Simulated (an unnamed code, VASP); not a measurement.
## One calculation of CaF2, two programs

File INCAR:

```
PREC = Accurate
ENCUT = 520
EDIFF = 1E-8
ISMEAR = -1
SIGMA = 0.02
LREAL = False
LASPH = True
NELM = 80
ALGO = Normal
ISIF = 2
LWAVE = False
LCHARG = False
GGA = PS
LEFG = True
NBANDS = 19
```

KPOINTS

```
Automatic mesh
0
Gamma
  8 8 8
```

File POSCAR:

```
CaF2
1.0
    0.0546250000      2.7585625000      2.7585625000
    2.7585625000      0.0546250000      2.7585625000
    2.7585625000      2.7585625000      0.0546250000
Ca F
1 2
Direct
    0.0000000000      0.0000000000      0.0000000000
    0.2500000000      0.2500000000      0.2500000000
    0.7500000000      0.7500000000      0.7500000000
```

Input for the unnamed code:

```yaml
crystal:
  lattice:
    - [0.054625, 2.7585625, 2.7585625]
    - [2.7585625, 0.054625, 2.7585625]
    - [2.7585625, 2.7585625, 0.054625]
  atoms:
    - { symbol: Ca, position: [0.0, 0.0, 0.0] }
    - { symbol: F, position: [0.25, 0.25, 0.25] }
    - { symbol: F, position: [0.75, 0.75, 0.75] }
kpoints:
  mp_grid: { grid: [8, 8, 8] }
scf:
  occupations: { method: fermi_dirac, width: 0.02 }
hamiltonian:
  xc: pbesol
  pseudopotentials: { kind: paw }
output:
  forces: true
  stress: true
  eigenvalues: true
  efg: { contact_densities: true }
  write_density: true
  write_potential: true
  elf: true
  volumetric_format: npy
```

Change from the starting cell: equal xy, yz and zx shear strains of +2 %, PAW files.

Alike in both runs: task electric field gradients; functional PBEsol; k mesh 8 × 8 × 8; occupations fermi-dirac, width 0.02 eV; no spin polarisation.

```csv
,VASP,unnamed code
version,VASP 6.6.1,unnamed code
potentials or method,"VASP PAW PBE potentials, release 64 (Ca_sv, F)","PAW with the unnamed code's default frozen-core files, scalar-relativistic"
plane-wave cutoff (eV),520,420
valence electrons in the cell,24,24
```

```tsv
	VASP	unnamed code	unnamed code less VASP
gap on the k mesh at the Fermi level (eV)	7.09	7.12	+0.023
pressure (GPa)	-1.5	-1.8	-0.24
traceless stress, the component that is largest in VASP (GPa)	-0.68	-0.64	+0.043
rms of the force components (eV/Å)	0.031	0.027	-0.0037
size of Vzz on the site where it differs most (V/Å²)	8.1	7.8	-0.33
```

VASP's potentials were made for PBE, not for PBEsol. Atom by atom the forces differ by 0.004 eV/Å (rms over components).

Cost of the runs:

|  | unnamed code | VASP |
| --- | --- | --- |
| wall time | 3 s | not given |
| run on | 1 thread | 1 core |
| processor | Intel Xeon Platinum 8488C (Sapphire Rapids) | AMD EPYC 7R43 (Zen 3) |
| launch command | `dft run input.yaml --threads 1 --pin off --max-ram 6144MiB --backend cpu --events-out ev --progress --plain --runs-dir out` | `mpirun -np 1 vasp_std > vasp.out` |

Each time is that of a single run on a shared host, so it is rough. A run may also have computed things that aren't shown. The unnamed code was a development build. These times show the scale of the cost.
